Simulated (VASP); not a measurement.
A run of VASP 6.6.1 is set up as follows.

File POSCAR:

```
Al2Cu
1.0
   -2.0255537738      2.0255537738      2.8645766915
    2.0255537738     -2.0255537738      2.8645766915
    2.0255537738      2.0255537738     -2.8645766915
Al Cu
2 1
Direct
    0.7500000000      0.2500000000      0.5000000000
    0.2500000000      0.7500000000      0.5000000000
    0.5000000000      0.5000000000      0.0000000000
```

Contents of INCAR.step1:

```
PREC     = Accurate       # precision mode
ENCUT    = 580            # plane-wave cutoff, eV
ISMEAR   = -1             # smearing method
SIGMA    = 0.05           # smearing width, eV
LREAL    = F              # projectors in reciprocal space
LASPH    = T              # aspherical terms in the spheres
NELM     = 120            # most SCF steps
NBANDS   = 16             # bands
GGA      = PE             # functional
ALGO     = Normal         # electronic algorithm
EDIFF    = 1E-5           # SCF threshold, eV
LWAVE    = T              # write WAVECAR
LCHARG   = F              # write CHGCAR
GGA_COMPAT= F
```

INCAR.step2

```
PREC     = Accurate       # precision mode
ENCUT    = 580            # plane-wave cutoff, eV
EDIFF    = 1E-8           # SCF threshold, eV
ISMEAR   = -1             # smearing method
SIGMA    = 0.05           # smearing width, eV
LREAL    = F              # projectors in reciprocal space
LASPH    = T              # aspherical terms in the spheres
NELM     = 120            # most SCF steps
ALGO     = Normal         # electronic algorithm
ISIF     = 2              # what is computed and relaxed
LWAVE    = F              # write WAVECAR
LCHARG   = F              # write CHGCAR
METAGGA  = R2SCAN         # meta-GGA
LMIXTAU  = T            
LEFG     = T            
NBANDS   = 16             # bands
ISTART   = 1            
GGA_COMPAT= F
```

The input KPOINTS:

```
regular mesh
0
Gamma
  13 13 13
```

Potentials or basis: VASP PAW PBE potentials, release 64 (Al, Cu).

The run is started by

```sh
$ cat potpaw_PBE.64/Al/POTCAR potpaw_PBE.64/Cu/POTCAR > POTCAR
$ cp INCAR.step1 INCAR
$ mpirun -np 1 vasp_std > vasp.out
$ cp INCAR.step2 INCAR
$ mpirun -np 1 vasp_std > vasp.out
```

Problem. What does it give for the pressure?

Solution. 0.2 GPa.

Problem. What does it give for the band gap on the k mesh?

Solution. Zero (an odd number of electrons rules out a gap without spin polarisation).

Caveat: the PAW data sets were made with another functional, which shifts forces and pressure a little.

Run time: the VASP run behind this (3 atoms in its input) took 10 min of wall time on one MPI rank of virtual AMD Turin. The host was shared, so the time is rough.
